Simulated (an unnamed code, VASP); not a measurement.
**Two plane-wave programs on BaO**

Contents of INCAR:

```
SYSTEM = BaO
PREC = Accurate
ENCUT = 600
EDIFF = 1E-6
ISMEAR = 0
SIGMA = 0.01
LREAL = .FALSE.
LASPH = .TRUE.
NELM = 120
ALGO = Normal
ISIF = 2
LWAVE = .FALSE.
LCHARG = .FALSE.
GGA = PE
NBANDS = 15
GGA_COMPAT = .FALSE.
```

File KPOINTS:

```
Automatic mesh
0
G
  8 8 8
  0 0 0
```

File POSCAR:

```
BaO
1.0
    0.0000000000      2.7870313504      2.7870313504
    2.7870313504      0.0000000000      2.7870313504
    2.7870313504      2.7870313504      0.0000000000
Ba O
1 1
Direct
    0.0000000000      0.0000000000      0.0000000000
    0.5000000000      0.5000000000      0.5000000000
```

Input for the unnamed code:

```yaml
crystal:
  lattice:
    - [0.0, 2.7870313504, 2.7870313504]
    - [2.7870313504, 0.0, 2.7870313504]
    - [2.7870313504, 2.7870313504, 0.0]
  atoms:
    - { symbol: Ba, position: [0.0, 0.0, 0.0] }
    - { symbol: O, position: [0.5, 0.5, 0.5] }
basis:
  ecutwfc: 420
kpoints:
  mp_grid: { grid: [8, 8, 8] }
  band_path:
    path:
      - [0.0, 0.0, 0.0]
      - [0.0, 0.0, 0.0]
      - [0.5, 0.5, 0.0]
      - [0.5, 0.5, 0.5]
      - [0.5, 0.5, 0.5]
      - [0.0053228378, 0.0053228378, 0.0]
      - [-0.0053228378, -0.0053228378, 0.0]
      - [0.0061462837, 0.0061462837, 0.0061462837]
      - [-0.0061462837, -0.0061462837, -0.0061462837]
      - [0.0053228378, 0.0053228378, 0.0]
      - [-0.0053228378, -0.0053228378, 0.0]
      - [0.5053228378, 0.5053228378, 0.0]
      - [0.4946771622, 0.4946771622, 0.0]
      - [0.5, 0.5053228378, 0.0053228378]
      - [0.5, 0.4946771622, -0.0053228378]
      - [0.5061462837, 0.5061462837, 0.5061462837]
      - [0.4938537163, 0.4938537163, 0.4938537163]
      - [0.4962361853, 0.5037638147, 0.5]
      - [0.5037638147, 0.4962361853, 0.5]
      - [0.5061462837, 0.5061462837, 0.5061462837]
      - [0.4938537163, 0.4938537163, 0.4938537163]
      - [0.4962361853, 0.5037638147, 0.5]
      - [0.5037638147, 0.4962361853, 0.5]
    npoints: 1
hamiltonian:
  xc: pbe
  pseudopotentials: { kind: paw, paw: { folder: soft_1 } }
scf:
  occupations: { method: fixed }
  n_extra_bands: 5
output:
  forces: true
  stress: true
  eigenvalues: true
```

Alike in both runs: task single point; functional PBE; k mesh 8 × 8 × 8; no spin polarisation.

|  | VASP | unnamed code |
| --- | --- | --- |
| version | VASP 6.6.1 | unnamed code |
| potentials or method | VASP PAW PBE potentials, release 64 (Ba_sv, O) | scalar-relativistic, plane waves, PAW |
| plane-wave cutoff (eV) | 600 | 420 |
| occupations | gaussian, width 0.01 eV | fixed |
| valence electrons in the cell | 16 | 16 |

```csv
,VASP,unnamed code,unnamed code less VASP
gap on the k mesh at the Fermi level (eV),2.04,2.10,+0.065
least direct gap on the mesh (eV),2.04,2.10,+0.065
pressure (GPa),1.5,0.0,-1.50
```

Neither program's run includes spin-orbit coupling.

How long it took:

|  | unnamed code | VASP |
| --- | --- | --- |
| wall time | 0.74 s | not given |
| run on | 4 threads | 1 core |
| processor | Intel Xeon Platinum 8259CL (Skylake/Cascade Lake) | Intel Xeon 8259CL |
| launch command | `dft run input.yaml --threads 4 --pin off --max-ram 10240MiB --backend cpu --events-out ev --progress --plain --runs-dir out` | `mpirun -np 1 vasp_std > vasp.out` |

Each time is that of a single run on a shared host, so it is rough. A run may also have computed things that aren't shown. The unnamed code was a development build.
